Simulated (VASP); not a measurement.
# Bi2Te3 (R-3m) in VASP: single point with PBE

Aim: the single point of Bi2Te3 with PBE.

All numbers are computed with VASP 6.6.1; they aren't measurements. Logs are shortened: lines on timing, memory, paths and dates and some standing lists are left out, and cuts for length are marked.

## Step 1: The cell of the first run

It takes space group R-3m (No. 166, trigonal). The conventional cell has a = 3.206 Å, b = 3.206 Å, c = 37.605 Å, α = 90.00°, β = 90.00°, γ = 120.00°. Within 4.1 Å of Bi (site symmetry 3m) lie 6 Te at 3.11 to 3.13 Å and 6 Bi at 3.21 Å. Te (site symmetry -3m) has 6 Bi at 3.11 Å and 6 Te at 3.21 Å within 4.1 Å. Te (site symmetry 3m) has 9 Te at 3.10 to 3.21 Å and 3 Bi at 3.13 Å within 4.1 Å.

## Step 2: Single point, PBE

Contents of INCAR:

```
SYSTEM = Bi2Te3
ALGO     = Normal         ! electronic algorithm
EDIFF    = 1E-6           ! SCF threshold, eV
ENCUT    = 500            ! plane-wave cutoff, eV
GGA      = PE             ! functional
GGA_COMPAT= .FALSE.      
ISIF     = 2              ! what is computed and relaxed
ISMEAR   = -1             ! smearing method
LASPH    = .TRUE.         ! aspherical terms in the spheres
LCHARG   = .FALSE.        ! write CHGCAR
LREAL    = .FALSE.        ! projectors in reciprocal space
LWAVE    = .FALSE.        ! write WAVECAR
NBANDS   = 32             ! bands
NELM     = 120            ! most SCF steps
PREC     = Accurate       ! precision mode
SIGMA    = 0.05           ! smearing width, eV
```

Contents of KPOINTS:

```
k-points
0
G
  5 5 5
  0 0 0
```

Contents of POSCAR:

```
Bi2Te3
1.0
    1.6029507244      0.9254640322     12.5350757028
   -1.6029507244      0.9254640322     12.5350757028
    0.0000000000     -1.8509280644     12.5350757028
Bi Te
2 3
Direct
    0.3999151862      0.3999151862      0.3999151862
    0.6000848138      0.6000848138      0.6000848138
    0.0000000000      0.0000000000      0.0000000000
    0.1997389769      0.1997389769      0.1997389769
    0.8002610231      0.8002610231      0.8002610231
```

Potentials or basis: VASP PAW PBE potentials, release 64 (Bi_d, Te).

Run with:

```sh
> cat potpaw_PBE.64/Bi_d/POTCAR potpaw_PBE.64/Te/POTCAR > POTCAR
> mpirun -np 1 vasp_std > vasp.out
```

OUTCAR:

```text
SYSTEM = Bi2Te3
   EDIFF = 1E-6
   ENCUT = 500
   GGA = PE
   ISIF = 2
   ISMEAR = -1
   LASPH = .TRUE.
   LREAL = .FALSE.
   NELM = 120
   PREC = Accurate

 ion  position               nearest neighbor table
   1  0.400  0.400  0.400-   3 3.11   3 3.11   3 3.11   5 3.13   5 3.13   5 3.13
   2  0.600  0.600  0.600-   3 3.11   3 3.11   3 3.11   4 3.13   4 3.13   4 3.13
   3  0.000  0.000  0.000-   2 3.11   1 3.11   2 3.11   2 3.11   1 3.11   1 3.11
   4  0.200  0.200  0.200-   5 3.10   5 3.10   5 3.10   2 3.13   2 3.13   2 3.13
   5  0.800  0.800  0.800-   4 3.10   4 3.10   4 3.10   1 3.13   1 3.13   1 3.13

  LATTYP: Found a trigonal (rhomboedric) cell.
 ALAT       =    12.6709927620
 COS(alpha) =     0.9679926990

  Lattice vectors:

 A1 = (   1.6029507244,   0.9254640322,  12.5350757028)
 A2 = (  -1.6029507244,   0.9254640322,  12.5350757028)
 A3 = (   0.0000000000,  -1.8509280644,  12.5350757028)

Analysis of symmetry for initial positions (statically):
=====================================================================
 Subroutine PRICEL returns:
 Original cell was already a primitive cell.

 Routine SETGRP: Setting up the symmetry group for a
 trigonal (rhombohedral) supercell.

 Subroutine GETGRP returns: Found 12 space group operations
 (whereof 12 operations were pure point group operations)
 out of a pool of 12 trial point group operations.

The static configuration has the point symmetry D_3d.

Analysis of symmetry for dynamics (positions and initial velocities):
=====================================================================
 Subroutine PRICEL returns:
 Original cell was already a primitive cell.

 Routine SETGRP: Setting up the symmetry group for a
 trigonal (rhombohedral) supercell.

 Subroutine GETGRP returns: Found 12 space group operations
 (whereof 12 operations were pure point group operations)
 out of a pool of 12 trial point group operations.

The dynamic configuration has the point symmetry D_3d.

 Subroutine INISYM returns: Found 12 space group operations
 (whereof 12 operations are pure point group operations),
 and found     1 'primitive' translations

----------------------------------------------------------------------------------------

                                     Primitive cell

[... 88 lines left out ...]
   ENCUT  =  500.0 eV  36.75 Ry    6.06 a.u.  23.10 23.10 23.10*2*pi/ulx,y,z
   NELM   =    120;   NELMIN=  2; NELMDL= -5     # of ELM steps
   EDIFF  = 0.1E-05   stopping-criterion for ELM
   LREAL  =      F    real-space projection
   EDIFFG = 0.1E-04   stopping-criterion for IOM
   NSW    =      0    number of steps for IOM
   IBRION =     -1    ionic relax: 0-MD 1-quasi-New 2-CG
   NFREE  =      0    steps in history (QN), initial steepest desc. (CG)
   ISIF   =      2    stress and relaxation
   ISYM   =      2    0-nonsym 1-usesym 2-fastsym
   POTIM  = 0.5000    time-step for ionic-motion
   TEBEG  =    0.0;   TEEND  =   0.0 temperature during run
   PSTRESS=    0.0 pullay stress
   NELECT =      48.0000    total number of electrons
   NUPDOWN=      -1.0000    fix difference up-down
   EMIN   =  10.00;   EMAX   =-10.00  energy-range for DOS
   EFERMI =   0.00;   METHOD = LEGACY
   ISMEAR =    -1;   SIGMA  =   0.05  broadening in eV -4-tet -1-fermi 0-gaus
   EFERMI_NEDOS =   21; number of points for ismear=-14 and -15
   IALGO  =     38    algorithm
   IMIX   =      4    mixing-type and parameters
     AMIX     =   0.40;   BMIX     =  1.00
     AMIX_MAG =   1.60;   BMIX_MAG =  1.00
  volume/ion in A,a.u.               =      22.31       150.59
  Fermi-wavevector in a.u.,A,eV,Ry     =   1.235860  2.335437 20.780857  1.527350
  Thomas-Fermi vector in A             =   2.370492
   LORBIT       =      0    0 simple, 1 ext, 2 COOP (PROOUT), +10 PAW based schemes
   GGA     = PE    functional components
   LHFCALC =     F    Hartree Fock is set to
   AEXX    =    0.0000 exact exchange contribution
   IVDW    =     0    specifies the selected vdW correction
   LEPSILON=     F    determine dielectric tensor
   LRPA    =     F    only Hartree local field effects (RPA)
 non-spin polarized calculation
  energy-cutoff  :      500.00
  volume of cell :      111.57
 maximum number of plane-waves:      2859
 NGX is ok and might be reduce to    96

 number of electron      48.0000002 magnetization

 Free energy of the ion-electron system (eV)
  ---------------------------------------------------
  ext. energy  EPLUGINS =         0.00000000
  ---------------------------------------------------
  free energy    TOTEN  =       -13.15416571 eV

  energy without entropy =      -13.13098504  energy(sigma->0) =      -13.14257537

 E-fermi :  11.9702     XC(G=0): -11.5145

 val. band max:       11.9694804032   @ k =   0.4000   0.2000   0.0000
 cond. band min:      12.0674013691   @ k =   0.4000   0.0000   0.0000
 fundamental gap:      0.0979209658
 Fermi energy:        11.9701532105

 k-point     1 :       0.0000    0.0000    0.0000
  band No.  band energies     occupation
      1     -11.4613      2.00000
      2     -11.4567      2.00000
      3     -11.4002      2.00000
      4     -11.4002      2.00000
      5     -11.3999      2.00000
      6     -11.3999      2.00000
[... 654 lines left out ...]
     31      17.5692      0.00000
     32      17.8269      0.00000

------------------------ aborting loop because EDIFF is reached ----------------------------------------

  FORCE on cell =-STRESS in cart. coord.  units (eV):
  Direction    XX          YY          ZZ          XY          YZ          ZX
  --------------------------------------------------------------------------------------
  -------------------------------------------------------------------------------------
  Total       20.8242963     20.8242963     20.8311129      0.0000000      0.0000000      0.0000000
  in kB      299.0356650    299.0356650    299.1335511      0.0000000      0.0000000      0.0000000
  external PRESSURE =     299.0682937 kB  Pullay stress =       0.0000000 kB

 VOLUME and BASIS-vectors are now :
 -----------------------------------------------------------------------------
  energy-cutoff  :      500.00
  volume of cell :      111.57
      direct lattice vectors                 reciprocal lattice vectors
     1.602950724  0.925464032 12.535075703     0.311924748  0.180089837  0.026592048
    -1.602950724  0.925464032 12.535075703    -0.311924748  0.180089837  0.026592048
     0.000000000 -1.850928064 12.535075703     0.000000000 -0.360179674  0.026592048

 POSITION                                       TOTAL-FORCE (eV/Angst)
 -----------------------------------------------------------------------------------
      0.00000      0.00000     15.03890         0.000000      0.000000      0.000701
      0.00000      0.00000     22.56633         0.000000     -0.000000     -0.000701
      0.00000      0.00000      0.00000         0.000000     -0.000000      0.000000
      0.00000      0.00000      7.51123         0.000000     -0.000000     -0.008959
      0.00000      0.00000     30.09400         0.000000      0.000000      0.008959
 -----------------------------------------------------------------------------------
    total drift:                                0.000000      0.000000      0.000000

  FREE ENERGIE OF THE ION-ELECTRON SYSTEM (eV)
  ---------------------------------------------------
  free  energy   TOTEN  =       -13.1541657092 eV

  energy  without entropy=      -13.1309850364  energy(sigma->0) =      -13.14257537
```

Wall time 17 min (1 thread of AMD EPYC 7R13 (Zen 3), shared host); peak memory 1.5 GiB.

What came out:

- Free energy: -13.1542 eV
- Pressure: 29.9 GPa
- Largest force: 0.009 eV/Å
- Band gap on the k mesh: zero (bands 24 and 25 overlap by 4.90 eV)

Forces in eV/Å, atoms in the order of the input:
```
Bi   0.000  0.000  0.001
Bi   0.000  0.000 -0.001
Te   0.000  0.000  0.000
Te   0.000  0.000 -0.009
Te   0.000  0.000  0.009
```

Levels at points of the mesh, in eV from the Fermi level:
```csv
k point,band 21,band 22,band 23,band 24,band 25,band 26,band 27,band 28
"(0.00, 0.00, 0.00)",2.40,2.76,2.76,3.43,3.43,5.64,5.64,6.31
```

Caveat: the k points lie up to 0.45 Å⁻¹ apart, too coarse for converged energies and pressures of a metal; spin-orbit coupling is left out, which moves the levels of the heavy elements.

The gap in the log of VASP goes by the Fermi energy; the results here count the filled bands.